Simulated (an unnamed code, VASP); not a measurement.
**Ge4P: VASP beside the unnamed code**

```
Ge P
1.0
    -2.92252    2.92252    2.92252
     2.92252   -2.92252    2.92252
     2.92252    2.92252   -2.92252
Ge P
4 1
Direct
  0.46231 0.46231 0.46231
  0.00000 0.00000 0.53769
  0.00000 0.53769 0.00000
  0.53769 0.00000 0.00000
  0.00000 0.00000 0.00000
```

Alike in both runs: task relaxation of cell and atoms; functional PBE; k mesh 4 × 4 × 4; occupations gaussian, width 0.1 eV; no spin polarisation.

|  | VASP | unnamed code |
| --- | --- | --- |
| version | VASP 6.6.1 | unnamed code |
| potentials or method | VASP PAW PBE potentials, release 64 (Ge_d, P) | scalar-relativistic, plane waves, PAW |
| plane-wave cutoff (eV) | 600 | 420 |
| valence electrons in the cell | 61 | 61 |

```tsv
	VASP	unnamed code	unnamed code less VASP
gap on the k mesh at the Fermi level, each at its own relaxed structure (eV)	none	none	-
relaxed volume (Å³/atom)	22.16	22.16	+0.004
relaxed length of the cell vector where the two differ most in proportion (Å)	5.241	5.241	+0.0003
```

A gap of «none» marks a metal or a gap that the smearing closes.

The k mesh is coarse, so the values compare programs but aren't converged.

Cost of the runs:

|  | VASP | unnamed code |
| --- | --- | --- |
| wall time | not given | 25 s |
| run on | 1 core | 1 thread |
| processor | Intel Xeon Platinum 8259CL (Skylake/Cascade Lake) | AMD EPYC (Zen 3) |
| launch command | `mpirun -np 1 vasp_std > vasp.out` | `dft run input.yaml --threads 1 --pin off --max-ram 2560MiB --backend cpu --events-out ev --progress --plain --runs-dir out` |

Each run was timed once on a host shared with other jobs, which can slow it. The unnamed code's time covers its whole relaxation, of 5 steps. The unnamed code was a development build.
